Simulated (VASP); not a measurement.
# Si2Ni (Fm-3m) in VASP: single point with PBE

Aim: the single point of Si2Ni with PBE.

All numbers are computed with VASP 6.6.1; they aren't measurements. Logs are shortened: lines on timing, memory, paths and dates and some standing lists are left out, and cuts for length are marked.

## 1. The cell of the first run

The structure is cubic, space group Fm-3m (No. 225). The conventional cell has a = 5.443 Å, b = 5.443 Å, c = 5.443 Å, α = 90.00°, β = 90.00°, γ = 90.00°. Si (site symmetry -43m) has 4 Ni at 2.36 Å and 6 Si at 2.72 Å within 3.1 Å. Ni (site symmetry m-3m) has 8 Si at 2.36 Å within 3.1 Å.

## 2. Single point, PBE

INCAR reads:

```
PREC     = Accurate       # precision mode
ENCUT    = 600            # plane-wave cutoff, eV
EDIFF    = 1E-6           # SCF threshold, eV
ISMEAR   = 1              # smearing method
SIGMA    = 0.1            # smearing width, eV
LREAL    = F              # projectors in reciprocal space
LASPH    = T              # aspherical terms in the spheres
NELM     = 120            # most SCF steps
ALGO     = Normal         # electronic algorithm
ISIF     = 2              # what is computed and relaxed
LWAVE    = F              # write WAVECAR
LCHARG   = F              # write CHGCAR
GGA      = PE             # functional
NBANDS   = 16             # bands
GGA_COMPAT= F
```

KPOINTS reads:

```
Automatic mesh
0
Gamma
  12 12 12
```

POSCAR reads:

```
Si2Ni
1.0
    0.0000000000      2.7214382157      2.7214382157
    2.7214382157      0.0000000000      2.7214382157
    2.7214382157      2.7214382157      0.0000000000
Si Ni
2 1
Direct
    0.2500000000      0.2500000000      0.2500000000
    0.7500000000      0.7500000000      0.7500000000
    0.0000000000      0.0000000000      0.0000000000
```

Potentials or basis: VASP PAW PBE potentials, release 64 (Si, Ni).

The run is started by

```sh
$ cat potpaw_PBE.64/Si/POTCAR potpaw_PBE.64/Ni/POTCAR > POTCAR
$ mpirun -np 1 vasp_std > vasp.out
```

OUTCAR:

```text
PREC = Accurate
   ENCUT = 600
   EDIFF = 1E-6
   ISMEAR = 1
   LREAL = F
   LASPH = T
   NELM = 120
   ISIF = 2
   GGA = PE

 ion  position               nearest neighbor table
   1  0.250  0.250  0.250-   3 2.36   3 2.36   3 2.36   3 2.36   2 2.72   2 2.72   2 2.72   2 2.72
                             2 2.72   2 2.72
   2  0.750  0.750  0.750-   3 2.36   3 2.36   3 2.36   3 2.36   1 2.72   1 2.72   1 2.72   1 2.72
                             1 2.72   1 2.72
   3  0.000  0.000  0.000-   2 2.36   2 2.36   2 2.36   1 2.36   1 2.36   1 2.36   2 2.36   1 2.36

  LATTYP: Found a face centered cubic cell.
 ALAT       =     5.4428764314

  Lattice vectors:

 A1 = (   0.0000000000,   2.7214382157,   2.7214382157)
 A2 = (   2.7214382157,   0.0000000000,   2.7214382157)
 A3 = (   2.7214382157,   2.7214382157,   0.0000000000)

Analysis of symmetry for initial positions (statically):
=====================================================================
 Subroutine PRICEL returns:
 Original cell was already a primitive cell.

 Routine SETGRP: Setting up the symmetry group for a
 face centered cubic supercell.

 Subroutine GETGRP returns: Found 48 space group operations
 (whereof 48 operations were pure point group operations)
 out of a pool of 48 trial point group operations.

The static configuration has the point symmetry O_h .

Analysis of symmetry for dynamics (positions and initial velocities):
=====================================================================
 Subroutine PRICEL returns:
 Original cell was already a primitive cell.

 Routine SETGRP: Setting up the symmetry group for a
 face centered cubic supercell.

 Subroutine GETGRP returns: Found 48 space group operations
 (whereof 48 operations were pure point group operations)
 out of a pool of 48 trial point group operations.

The dynamic configuration has the point symmetry O_h .

 Subroutine INISYM returns: Found 48 space group operations
 (whereof 48 operations are pure point group operations),
 and found     1 'primitive' translations

----------------------------------------------------------------------------------------

                                     Primitive cell

  volume of cell :      40.3112

  direct lattice vectors                    reciprocal lattice vectors
     0.000000000  2.721438216  2.721438216    -0.183726383  0.183726383  0.183726383
     2.721438216  0.000000000  2.721438216     0.183726383 -0.183726383  0.183726383
[... 87 lines left out ...]
   EDIFF  = 0.1E-05   stopping-criterion for ELM
   LREAL  =      F    real-space projection
   EDIFFG = 0.1E-04   stopping-criterion for IOM
   NSW    =      0    number of steps for IOM
   IBRION =     -1    ionic relax: 0-MD 1-quasi-New 2-CG
   NFREE  =      0    steps in history (QN), initial steepest desc. (CG)
   ISIF   =      2    stress and relaxation
   ISYM   =      2    0-nonsym 1-usesym 2-fastsym
   POTIM  = 0.5000    time-step for ionic-motion
   TEBEG  =    0.0;   TEEND  =   0.0 temperature during run
   PSTRESS=    0.0 pullay stress
   NELECT =      18.0000    total number of electrons
   NUPDOWN=      -1.0000    fix difference up-down
   EMIN   =  10.00;   EMAX   =-10.00  energy-range for DOS
   EFERMI =   0.00;   METHOD = LEGACY
   ISMEAR =     1;   SIGMA  =   0.10  broadening in eV -4-tet -1-fermi 0-gaus
   EFERMI_NEDOS =   21; number of points for ismear=-14 and -15
   IALGO  =     38    algorithm
   IMIX   =      4    mixing-type and parameters
     AMIX     =   0.40;   BMIX     =  1.00
     AMIX_MAG =   1.60;   BMIX_MAG =  1.00
  volume/ion in A,a.u.               =      13.44        90.68
  Fermi-wavevector in a.u.,A,eV,Ry     =   1.251288  2.364591 21.302927  1.565721
  Thomas-Fermi vector in A             =   2.385242
   LORBIT       =      0    0 simple, 1 ext, 2 COOP (PROOUT), +10 PAW based schemes
   GGA     = PE    functional components
   LHFCALC =     F    Hartree Fock is set to
   AEXX    =    0.0000 exact exchange contribution
   IVDW    =     0    specifies the selected vdW correction
   LEPSILON=     F    determine dielectric tensor
   LRPA    =     F    only Hartree local field effects (RPA)
 non-spin polarized calculation
 Methfessel and Paxton  Order N= 1 SIGMA  =   0.10
  energy-cutoff  :      600.00
  volume of cell :       40.31
 maximum number of plane-waves:      1363
   NGX = 15   NGY = 15   NGZ = 15

 number of electron      17.9999999 magnetization

 Free energy of the ion-electron system (eV)
  ---------------------------------------------------
  ext. energy  EPLUGINS =         0.00000000
  ---------------------------------------------------
  free energy    TOTEN  =       -17.36548198 eV

  energy without entropy =      -17.36497795  energy(sigma->0) =      -17.36531397

 E-fermi :  10.1153     XC(G=0): -11.4932

 val. band max:       10.0957657980   @ k =  -0.4167   0.4167   0.0000
 cond. band min:      10.1195365617   @ k =   0.5000   0.3333   0.0000
 fundamental gap:      0.0237707636
 Fermi energy:        10.1153094343

 k-point     1 :       0.0000    0.0000    0.0000
  band No.  band energies     occupation
      1      -3.5056      2.00000
      2       5.0851      2.00000
      3       5.0851      2.00000
      4       5.0851      2.00000
      5       6.7565      2.00000
      6       6.7565      2.00000
[... 433 lines left out ...]
      3       4.8478      2.00000
      4       5.6603      2.00000
      5       6.0473      2.00000
      6       6.6841      2.00000
[... 8 lines left out ...]
     15      18.1528      0.00000
     16      18.5087      0.00000

 [... further k-points ...]

------------------------ aborting loop because EDIFF is reached ----------------------------------------

  FORCE on cell =-STRESS in cart. coord.  units (eV):
  Direction    XX          YY          ZZ          XY          YZ          ZX
  --------------------------------------------------------------------------------------
  -------------------------------------------------------------------------------------
  Total       -0.0225607     -0.0225607     -0.0225607      0.0000000      0.0000000     -0.0000000
  in kB       -0.8966810     -0.8966810     -0.8966810      0.0000000      0.0000000     -0.0000000
  external PRESSURE =      -0.8966810 kB  Pullay stress =       0.0000000 kB

 VOLUME and BASIS-vectors are now :
 -----------------------------------------------------------------------------
  energy-cutoff  :      600.00
  volume of cell :       40.31
      direct lattice vectors                 reciprocal lattice vectors
     0.000000000  2.721438216  2.721438216    -0.183726383  0.183726383  0.183726383
     2.721438216  0.000000000  2.721438216     0.183726383 -0.183726383  0.183726383
     2.721438216  2.721438216  0.000000000     0.183726383  0.183726383 -0.183726383

 POSITION                                       TOTAL-FORCE (eV/Angst)
 -----------------------------------------------------------------------------------
      1.36072      1.36072      1.36072         0.000000      0.000000     -0.000000
      4.08216      4.08216      4.08216        -0.000000     -0.000000      0.000000
      0.00000      0.00000      0.00000         0.000000     -0.000000     -0.000000
 -----------------------------------------------------------------------------------
    total drift:                                0.000000     -0.000000      0.000000

  FREE ENERGIE OF THE ION-ELECTRON SYSTEM (eV)
  ---------------------------------------------------
  free  energy   TOTEN  =       -17.3654819800 eV

  energy  without entropy=      -17.3649779464  energy(sigma->0) =      -17.36531397
```

OSZICAR:

```text
N       E                     dE             d eps       ncg     rms          rms(c)
DAV:   1     0.695390209867E+02    0.69539E+02   -0.84956E+03  2304   0.128E+03
DAV:   2    -0.157300548990E+02   -0.85269E+02   -0.78186E+02  2552   0.228E+02
DAV:   3    -0.193222925771E+02   -0.35922E+01   -0.35250E+01  3072   0.500E+01
DAV:   4    -0.193798554635E+02   -0.57563E-01   -0.57535E-01  2712   0.594E+00
DAV:   5    -0.193813316676E+02   -0.14762E-02   -0.14762E-02  3040   0.101E+00    0.162E+01
DAV:   6    -0.243502881489E+02   -0.49690E+01   -0.41426E+01  2408   0.150E+02    0.255E+01
DAV:   7    -0.175188055201E+02    0.68315E+01   -0.12343E+01  2904   0.931E+01    0.385E+00
DAV:   8    -0.174066708049E+02    0.11213E+00   -0.16907E+00  3120   0.209E+01    0.265E+00
DAV:   9    -0.173685362051E+02    0.38135E-01   -0.26844E-01  2792   0.921E+00    0.743E-01
DAV:  10    -0.173653409160E+02    0.31953E-02   -0.10930E-02  3160   0.213E+00    0.305E-01
DAV:  11    -0.173654457488E+02   -0.10483E-03   -0.14228E-03  2952   0.369E-01    0.450E-02
DAV:  12    -0.173654829796E+02   -0.37231E-04   -0.52868E-05  3016   0.801E-02    0.287E-02
DAV:  13    -0.173654818263E+02    0.11533E-05   -0.26707E-05  2552   0.106E-01    0.745E-03
DAV:  14    -0.173654819800E+02   -0.15376E-06   -0.15665E-06  2416   0.127E-02
   1 F= -.17365482E+02 E0= -.17365314E+02  d E =-.504034E-03
```

stdout:

```text
POSCAR found type information on POSCAR SiNi
 POSCAR found :  2 types and       3 ions
 scaLAPACK will be used
 LDA part: xc-table for (Slater+PW92), standard interpolation
 POSCAR, INCAR and KPOINTS ok, starting setup
 FFT: planning ... GRIDC
 FFT: planning ... GRID_SOFT
 FFT: planning ... GRID
 WAVECAR not read
 entering main loop
```

It took 31 s on 1 thread of Intel Xeon 8481C, shared host; peak memory 0.21 GiB.

Results:

- Free energy: -17.3655 eV
- Pressure: -0.1 GPa
- Band gap on the k mesh: zero (bands 9 and 10 overlap by 2.14 eV)

The gap in the log of VASP goes by the Fermi energy; the results here count the filled bands.